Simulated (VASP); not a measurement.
Set up this calculation in VASP 6.6.1, as the native input.

```yaml
Task: single point
Functional: revPBE
Dispersion: D4
Potentials_or_basis: VASP PAW PBE potentials, release 64 (Mg_sv, C)
Cutoff: 840 eV
k_mesh: 7 × 7 × 6
Occupations: gaussian, width 0.01 eV
Spin: no spin polarisation
Dipole_correction: no
Further_INCAR_settings: ALGO = Normal; EDIFF = 1e-06; NBANDS = 27
```

The structure of MgC2 lies in POSCAR:

```
MgC2
1.0
    3.9242609192      0.0000000000      0.0000000000
    0.0000000000      3.9242609192      0.0000000000
    0.0000000000      0.0000000000      4.9536175955
Mg C
2 4
Direct
    0.0000000000      0.0000000000      0.5000000000
    0.5000000000      0.5000000000      0.0000000000
    0.3876550000      0.6123450000      0.5000000000
    0.6123450000      0.3876550000      0.5000000000
    0.8876550000      0.8876550000      0.0000000000
    0.1123450000      0.1123450000      0.0000000000
```

The input as run:

INCAR

```
PREC = Accurate
ENCUT = 840
EDIFF = 1E-6
ISMEAR = 0
SIGMA = 0.01
LREAL = F
LASPH = T
NELM = 120
ALGO = Normal
ISIF = 2
LWAVE = F
LCHARG = F
GGA = RE
IVDW = 13
NBANDS = 27
GGA_COMPAT = F
```

KPOINTS

```
Automatic mesh
0
Gamma
  7 7 6
```

Potentials or basis: VASP PAW PBE potentials, release 64 (Mg_sv, C).

Run with:

```console
$ cat potpaw_PBE.64/Mg_sv/POTCAR potpaw_PBE.64/C/POTCAR > POTCAR
$ mpirun -np 1 vasp_std > vasp.out
```

It gave:

* Pressure: 4.7 GPa
* Largest force: 0.902 eV/Å
* Band gap on the k mesh: 2.60 eV (least direct gap 2.99 eV)
* Dispersion energy per atom: -0.369 eV

Caveat: the cell stands under pressure; the PAW data sets were made with another functional, which shifts forces and pressure a little.

It took 81 s on 1 thread of AMD EPYC 9R45 96-Core Processor (Zen 5), with other jobs on the host, peak memory 0.3 GiB.
